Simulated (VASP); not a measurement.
# LiNbO3 (R-3) in VASP: relaxation of cell and atoms with PBE+D3(BJ)

Aim: the relaxation of cell and atoms of LiNbO3 with PBE+D3(BJ).

Everything below comes from runs of VASP 6.6.1. Logs are shortened: lines on timing, memory, paths and dates and some standing lists are left out, and cuts for length are marked.

## 1. The cell of the first run

Symmetry: R-3, No. 148, trigonal system. Conventional cell: a = 5.212 Å, b = 5.212 Å, c = 14.356 Å, α = 90.00°, β = 90.00°, γ = 120.00°. Within 2.7 Å of Li (site symmetry 3) lie 6 O at 2.01 to 2.56 Å. Within 2.5 Å of Nb (site symmetry 3) lie 6 O at 1.92 to 2.06 Å. Within 2.6 Å of O (site symmetry 1) lie 2 Nb at 1.92 to 2.06 Å and 2 Li at 2.01 to 2.56 Å and 1 O at 2.53 Å.

## 2. Relaxation of cell and atoms, PBE+D3(BJ)

Input file INCAR:

```
PREC = Accurate
ENCUT = 600
EDIFF = 1E-6
ISMEAR = 0
SIGMA = 0.1
LREAL = False
LASPH = True
NELM = 60
ALGO = Normal
ISIF = 3
LWAVE = False
LCHARG = False
GGA = PE
IVDW = 12
IBRION = 2
NSW = 90
EDIFFG = -0.05
```

Input file KPOINTS:

```
Automatic mesh
0
Gamma
  6 6 6
```

Input file POSCAR:

```
LiNbO3
1.0
    2.6060000000      1.5045748015      4.7853333333
   -2.6060000000      1.5045748015      4.7853333333
    0.0000000000     -3.0091496030      4.7853333333
Li Nb O
2 2 6
Direct
    0.3790000000      0.3790000000      0.3790000000
    0.6210000000      0.6210000000      0.6210000000
    0.1457000000      0.1457000000      0.1457000000
    0.8543000000      0.8543000000      0.8543000000
    0.5460000000      0.9430000000      0.2250000000
    0.2250000000      0.5460000000      0.9430000000
    0.9430000000      0.2250000000      0.5460000000
    0.4540000000      0.0570000000      0.7750000000
    0.7750000000      0.4540000000      0.0570000000
    0.0570000000      0.7750000000      0.4540000000
```

Potentials or basis: VASP PAW PBE potentials, release 64 (Li_sv, Nb_sv, O).

Command:

```console
$ cat potpaw_PBE.64/Li_sv/POTCAR potpaw_PBE.64/Nb_sv/POTCAR potpaw_PBE.64/O/POTCAR > POTCAR
$ mpirun -np 1 vasp_std > vasp.out
```

OUTCAR:

```text
PREC = Accurate
   ENCUT = 600
   EDIFF = 1E-6
   ISMEAR = 0
   LREAL = False
   LASPH = True
   NELM = 60
   ISIF = 3
   GGA = PE
   IVDW = 12
   IBRION = 2
   NSW = 90
   EDIFFG = -0.05
 IVDW          = 12

 ion  position               nearest neighbor table
   1  0.379  0.379  0.379-   9 2.01   8 2.01  10 2.01
   2  0.621  0.621  0.621-   6 2.01   5 2.01   7 2.01
   3  0.146  0.146  0.146-  10 1.92   8 1.92   9 1.92   7 2.06   6 2.06   5 2.06
   4  0.854  0.854  0.854-   7 1.92   5 1.92   6 1.92  10 2.06   9 2.06   8 2.06
   5  0.546  0.943  0.225-   4 1.92   2 2.01   3 2.06
   6  0.225  0.546  0.943-   4 1.92   2 2.01   3 2.06
   7  0.943  0.225  0.546-   4 1.92   2 2.01   3 2.06
   8  0.454  0.057  0.775-   3 1.92   1 2.01   4 2.06
   9  0.775  0.454  0.057-   3 1.92   1 2.01   4 2.06
  10  0.057  0.775  0.454-   3 1.92   1 2.01   4 2.06

  LATTYP: Found a trigonal (rhomboedric) cell.
 ALAT       =     5.6528219894
 COS(alpha) =     0.5749419951

  Lattice vectors:

 A1 = (   2.6060000000,   1.5045748015,   4.7853333333)
 A2 = (  -2.6060000000,   1.5045748015,   4.7853333333)
 A3 = (   0.0000000000,  -3.0091496030,   4.7853333333)

Analysis of symmetry for initial positions (statically):
=====================================================================
 Subroutine PRICEL returns:
 Original cell was already a primitive cell.

 Routine SETGRP: Setting up the symmetry group for a
 trigonal (rhombohedral) supercell.

 Subroutine GETGRP returns: Found  6 space group operations
 (whereof  6 operations were pure point group operations)
 out of a pool of 12 trial point group operations.

The static configuration has the point symmetry S_6 .

Analysis of symmetry for dynamics (positions and initial velocities):
=====================================================================
 Subroutine PRICEL returns:
 Original cell was already a primitive cell.

 Routine SETGRP: Setting up the symmetry group for a
 trigonal (rhombohedral) supercell.

 Subroutine GETGRP returns: Found  6 space group operations
 (whereof  6 operations were pure point group operations)
 out of a pool of 12 trial point group operations.

The dynamic configuration has the point symmetry S_6 .

 Subroutine INISYM returns: Found  6 space group operations
 (whereof  6 operations are pure point group operations),
 and found     1 'primitive' translations

----------------------------------------------------------------------------------------

                                     Primitive cell

  volume of cell :     112.5775

  direct lattice vectors                    reciprocal lattice vectors
     2.606000000  1.504574802  4.785333333     0.191864927  0.110773267  0.069657286
    -2.606000000  1.504574802  4.785333333    -0.191864927  0.110773267  0.069657286
     0.000000000 -3.009149603  4.785333333     0.000000000 -0.221546535  0.069657286

  length of vectors
     5.652821989  5.652821989  5.652821989     0.232239111  0.232239111  0.232239111

  position of ions in fractional coordinates (direct lattice)
     0.379000000  0.379000000  0.379000000
     0.621000000  0.621000000  0.621000000
     0.145700000  0.145700000  0.145700000
     0.854300000  0.854300000  0.854300000
     0.546000000  0.943000000  0.225000000
     0.225000000  0.546000000  0.943000000
     0.943000000  0.225000000  0.546000000
     0.454000000  0.057000000  0.775000000
     0.775000000  0.454000000  0.057000000
     0.057000000  0.775000000  0.454000000

  ion indices of the primitive-cell ions
   primitive index   ion index
                 1           1
                 2           2
                 3           3
                 4           4
                 5           5
                 6           6
                 7           7
                 8           8
                 9           9
                10          10

----------------------------------------------------------------------------------------

 KPOINTS: Automatic mesh

Automatic generation of k-mesh.
 Grid dimensions read from file:
 generate k-points for:    6    6    6

 Generating k-lattice:

  Cartesian coordinates                     Fractional coordinates (reciprocal lattice)
     0.031977488  0.018462211  0.011609548     0.166666667 -0.000000000  0.000000000
    -0.031977488  0.018462211  0.011609548    -0.000000000  0.166666667  0.000000000
     0.000000000 -0.036924422  0.011609548     0.000000000  0.000000000  0.166666667

  Length of vectors
     0.038706518  0.038706518  0.038706518

  Shift w.r.t. Gamma in fractional coordinates (k-lattice)
     0.000000000  0.000000000  0.000000000

 Subroutine IBZKPT returns following result:
 ===========================================

 Found     40 irreducible k-points:

 Following reciprocal coordinates:
            Coordinates               Weight
  0.000000  0.000000  0.000000      1.000000
  0.166667 -0.000000  0.000000      6.000000
  0.333333 -0.000000  0.000000      6.000000
  0.500000 -0.000000  0.000000      3.000000
  0.166667  0.166667  0.000000      6.000000
  0.333333  0.166667  0.000000      6.000000
[... 16 lines left out ...]
  0.333333  0.333333  0.166667      6.000000
  0.500000  0.333333  0.166667      6.000000
 [... further k-points ...]
   k-points           NKPTS =     40   k-points in BZ     NKDIM =     40   number of bands    NBANDS=     40
   number of dos      NEDOS =    301   number of ions     NIONS =     10
   total plane-waves  NPLWV = 110592
   dimension x,y,z NGX =    48 NGY =   48 NGZ =   48
   dimension x,y,z NGXF=    96 NGYF=   96 NGZF=   96
   ions per type =               2   2   6
   NGX,Y,Z   is equivalent  to a cutoff of  14.12, 14.12, 14.12 a.u.
   NGXF,Y,Z  is equivalent  to a cutoff of  28.23, 28.23, 28.23 a.u.
 SYSTEM =  unknown system
   PREC   = accura    normal or accurate (medium, high low for compatibility)
   ISTART =      0    job   : 0-new  1-cont  2-samecut
   ICHARG =      2    charge: 1-file 2-atom 10-const
   ISPIN  =      1    spin polarized calculation?
   LNONCOLLINEAR =      F non collinear calculations
   LSORBIT =      F    spin-orbit coupling
   LASPH  =      T    aspherical Exc in radial PAW
   ENCUT  =  600.0 eV  44.10 Ry    6.64 a.u.  11.29 11.29 11.29*2*pi/ulx,y,z
   NELM   =     60;   NELMIN=  2; NELMDL= -5     # of ELM steps
   EDIFF  = 0.1E-05   stopping-criterion for ELM
   LREAL  =      F    real-space projection
   EDIFFG = -.5E-01   stopping-criterion for IOM
   NSW    =     90    number of steps for IOM
   IBRION =      2    ionic relax: 0-MD 1-quasi-New 2-CG
   NFREE  =      1    steps in history (QN), initial steepest desc. (CG)
   ISIF   =      3    stress and relaxation
   ISYM   =      2    0-nonsym 1-usesym 2-fastsym
   POTIM  = 0.5000    time-step for ionic-motion
   TEBEG  =    0.0;   TEEND  =   0.0 temperature during run
   PSTRESS=    0.0 pullay stress
   NELECT =      68.0000    total number of electrons
   NUPDOWN=      -1.0000    fix difference up-down
   EMIN   =  10.00;   EMAX   =-10.00  energy-range for DOS
   EFERMI =   0.00;   METHOD = LEGACY
   ISMEAR =     0;   SIGMA  =   0.10  broadening in eV -4-tet -1-fermi 0-gaus
   EFERMI_NEDOS =   21; number of points for ismear=-14 and -15
   IALGO  =     38    algorithm
   IMIX   =      4    mixing-type and parameters
     AMIX     =   0.40;   BMIX     =  1.00
     AMIX_MAG =   1.60;   BMIX_MAG =  1.00
  volume/ion in A,a.u.               =      11.26        75.97
  Fermi-wavevector in a.u.,A,eV,Ry     =   1.383866  2.615127 26.056301  1.915084
  Thomas-Fermi vector in A             =   2.508423
   LORBIT       =      0    0 simple, 1 ext, 2 COOP (PROOUT), +10 PAW based schemes
   GGA     = PE    functional components
   LHFCALC =     F    Hartree Fock is set to
   AEXX    =    0.0000 exact exchange contribution
   IVDW    =    12    specifies the selected vdW correction
   LEPSILON=     F    determine dielectric tensor
   LRPA    =     F    only Hartree local field effects (RPA)
 conjugate gradient relaxation of ions
 non-spin polarized calculation
 Gauss-broadening in eV      SIGMA  =   0.10
  energy-cutoff  :      600.00
  volume of cell :      112.58
 maximum number of plane-waves:      3793
 NGX is ok and might be reduce to    48
   NGX = 23   NGY = 23   NGZ = 23

--------------------------------------- Ionic step        1  -------------------------------------------

 number of electron      68.0000001 magnetization

 Free energy of the ion-electron system (eV)
  ---------------------------------------------------
  ext. energy  EPLUGINS =         0.00000000
  ---------------------------------------------------
  free energy    TOTEN  =       -79.42662205 eV

  energy without entropy =      -79.42662205  energy(sigma->0) =      -79.42662205

------------------------ aborting loop because EDIFF is reached ----------------------------------------

 Edisp (eV)   -2.14786

 E8    (eV) :    -0.8502

  FORCE on cell =-STRESS in cart. coord.  units (eV):
  Direction    XX          YY          ZZ          XY          YZ          ZX
  --------------------------------------------------------------------------------------
  -------------------------------------------------------------------------------------
  Total       0.66134     0.66134     2.97135     0.00000     0.00000     0.00000
  in kB       9.41208     9.41208    42.28757     0.00000     0.00000     0.00000
  external pressure =       20.37 kB  Pullay stress =        0.00 kB
[... 121 lines left out ...]
  FREE ENERGIE OF THE ION-ELECTRON SYSTEM (eV)
  ---------------------------------------------------
  free  energy   TOTEN  =       -81.7746025246 eV

  energy  without entropy=      -81.7746025246  energy(sigma->0) =      -81.77460252

[... ionic steps 4 to 16 ...]

--------------------------------------- Ionic step       17  -------------------------------------------

 number of electron      68.0000007 magnetization

------------------------ aborting loop because EDIFF is reached ----------------------------------------

 Edisp (eV)   -2.20514

 E8    (eV) :    -0.8734
[... 85 lines left out ...]
  energy  without entropy=      -82.0132641504  energy(sigma->0) =      -82.01326415

--------------------------------------- Ionic step       19  -------------------------------------------

 number of electron      68.0000006 magnetization

 Free energy of the ion-electron system (eV)
  ---------------------------------------------------
  ext. energy  EPLUGINS =         0.00000000
  ---------------------------------------------------
  free energy    TOTEN  =       -79.80479025 eV

  energy without entropy =      -79.80479025  energy(sigma->0) =      -79.80479025

 E-fermi :   3.5184     XC(G=0): -10.5818

 val. band max:        3.0894707616   @ k =  -0.3333  -0.3333   0.1667
 cond. band min:       7.0463495702   @ k =  -0.3333   0.1667   0.1667
 fundamental gap:      3.9568788086
 Fermi energy:         3.5184061960

 k-point     1 :       0.0000    0.0000    0.0000
  band No.  band energies     occupation
      1     -50.9218      2.00000
      2     -50.8362      2.00000
      3     -39.3254      2.00000
      4     -39.3148      2.00000
      5     -27.4001      2.00000
      6     -27.4001      2.00000
[... 1021 lines left out ...]
     39       8.3619      0.00000
     40       8.4288      0.00000

 [... further k-points ...]

------------------------ aborting loop because EDIFF is reached ----------------------------------------

 Edisp (eV)   -2.20903

 E8    (eV) :    -0.8749

  FORCE on cell =-STRESS in cart. coord.  units (eV):
  Direction    XX          YY          ZZ          XY          YZ          ZX
  --------------------------------------------------------------------------------------
  -------------------------------------------------------------------------------------
  Total       0.24360     0.24360     0.07419     0.00000     0.00000     0.00000
  in kB       3.55884     3.55884     1.08387     0.00000     0.00000     0.00000
  external pressure =        2.73 kB  Pullay stress =        0.00 kB
[... 25 lines left out ...]
  FREE ENERGIE OF THE ION-ELECTRON SYSTEM (eV)
  ---------------------------------------------------
  free  energy   TOTEN  =       -82.0138227286 eV

  energy  without entropy=      -82.0138227285  energy(sigma->0) =      -82.01382273

 reached required accuracy - stopping structural energy minimisation
```

Run time: 33 min. Hardware: 1 thread of Intel Xeon 6975P-C (Granite Rapids), shared host; peak memory 0.47 GiB.

What came out:

| Item | Value |
| --- | --- |
| Free energy | -82.0138 eV |
| Relaxed volume | 10.97 Å³/atom |
| Relaxed cell | a = 5.574 Å, b = 5.574 Å, c = 5.574 Å, α = 55.49°, β = 55.49°, γ = 55.49° |
| Space group after relaxing (to 0.1 Å) | R-3 (No. 148) |
| Energy gained by relaxing | 43.9 meV/atom |
| Ionic steps | 19 |
| Pressure after relaxing | 0.3 GPa |
| Largest force after relaxing | 0.048 eV/Å |
| Band gap on the k mesh | 3.96 eV |
| Dispersion energy per atom | -0.221 eV |

Forces in eV/Å, atoms in the order of the input:
```
Li   0.000  0.000  0.023
Li   0.000  0.000 -0.023
Nb   0.000  0.000  0.029
Nb   0.000  0.000 -0.029
O    0.004 -0.030  0.037
O    0.024  0.019  0.037
O   -0.028  0.011  0.037
O   -0.004  0.030 -0.037
O   -0.024 -0.019 -0.037
O    0.028 -0.011 -0.037
```

Step by step:
```
step  energy change (eV)  largest force (eV/Å)  pressure (GPa)  volume (Å³)
   1              0.0000                1.0667            2.04       112.58
   2             -0.1998                0.5833           -4.08       114.92
   3             -0.2001                0.5931           -4.27       115.02
   4             -0.2079                0.7527            4.70       111.42
   5             -0.2682                0.3519            0.12       113.11
   6             -0.3015                0.3368           -0.03       112.73
   7             -0.3558                0.2709           -0.26       111.58
   8             -0.3580                0.2519           -0.30       111.27
   9             -0.3867                0.2577           -0.24       110.39
  10             -0.4090                0.2784            0.08       108.34
  11             -0.4195                0.1303            1.94       107.71
  12             -0.4199                0.1240            1.68       107.80
  13             -0.4303                0.1365           -0.54       109.18
  14             -0.4304                0.1318           -0.38       109.08
  15             -0.4351                0.1373            0.31       109.27
  16             -0.4352                0.1538            0.41       109.30
  17             -0.4387                0.0717           -0.29       109.86
  18             -0.4388                0.0585           -0.44       109.96
  19             -0.4393                0.0478            0.27       109.67
```

Final structure:
```
CELL_PARAMETERS angstrom
2.59527 1.49838 4.70028
-2.59527 1.49838 4.70028
0.00000 -2.99676 4.70028
ATOMIC_POSITIONS crystal
Li 0.35629 0.35629 0.35629
Li 0.64371 0.64371 0.64371
Nb 0.14321 0.14321 0.14321
Nb 0.85679 0.85679 0.85679
O 0.56160 0.95483 0.21949
O 0.21949 0.56160 0.95483
O 0.95483 0.21949 0.56160
O 0.43840 0.04517 0.78051
O 0.78051 0.43840 0.04517
O 0.04517 0.78051 0.43840
```

Levels at points of the mesh, in eV from the valence-band top:
```csv
k point,band 32,band 33,band 34,band 35,band 36,band 37
"(0.00, 0.00, 0.00)",-0.32,-0.21,-0.21,4.37,4.74,4.85
"(0.50, 0.00, 0.00)",-0.22,-0.17,-0.14,3.99,4.06,4.77
"(0.50, 0.50, 0.00)",-0.30,-0.22,-0.06,3.96,4.45,4.78
"(0.50, 0.50, 0.50)",-0.36,-0.31,-0.31,4.36,4.86,4.86
```

Caveat: the cutoff is under 1.25 times the usual one of these potentials, so pressure, stress and relaxed cells hold a basis-set (Pulay) error; the relaxation stopped at a loose force limit of 0.05 eV/Å, so its end isn't a converged minimum. A k mesh can miss the band edges.
